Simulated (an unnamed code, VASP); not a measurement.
**Two plane-wave programs on TiSe**

```
CELL_PARAMETERS angstrom
3.20462 0.00000 0.00000
0.00000 3.20462 0.00000
0.00000 0.00000 3.20462
ATOMIC_POSITIONS crystal
Ti 0.00000 0.00000 0.00000
Se 0.50000 0.50000 0.50000
```

Change from the starting cell: species swapped into the InRh type (Pm-3m, No. 221).

Alike in both runs: functional PBE; k mesh 6 × 6 × 6; occupations gaussian, width 0.1 eV; collinear spin.

The unnamed code relaxed the structure, and its values are those at the end. VASP's run is a single point on that final structure, the one shown.

|  | VASP | unnamed code |
| --- | --- | --- |
| version | VASP 6.6.1 | unnamed code |
| potentials or method | VASP PAW PBE potentials, release 64 (Ti_sv, Se), cutoff 520 eV | scalar-relativistic, plane waves, PAW |
| valence electrons in the cell | 18 | 28 |

|  | VASP | unnamed code | unnamed code less VASP |
| --- | --- | --- | --- |
| gap on the k mesh at the Fermi level (eV) | none | none | - |
| pressure (GPa) | 0.2 | 0.0 | -0.16 |
| net moment per atom (μB) | 0.00 | 0.00 | 0.000 |

A gap of «none» marks a metal or a gap that the smearing closes. VASP's potentials hold 18 valence electrons a cell and the unnamed code's 28, so a difference there can come from the potentials and not from the codes. The unnamed code's warnings: seeded moment not kept.

How long it took:

|  | unnamed code | VASP |
| --- | --- | --- |
| wall time | 13 s | not given |
| run on | 1 thread | 1 core |
| processor | Arm Neoverse V1 | Intel Xeon 8259CL |
| launch command | `dft run input.yaml --threads 1 --pin off --max-ram 2048MiB --backend cpu --events-out ev --progress --plain --runs-dir out` | `mpirun -np 1 vasp_std > vasp.out` |

Each time is that of a single run on a host shared with other jobs, which can slow it. The unnamed code's time covers its whole relaxation, of 5 steps. The unnamed code was a development build. These times show the scale of the cost.
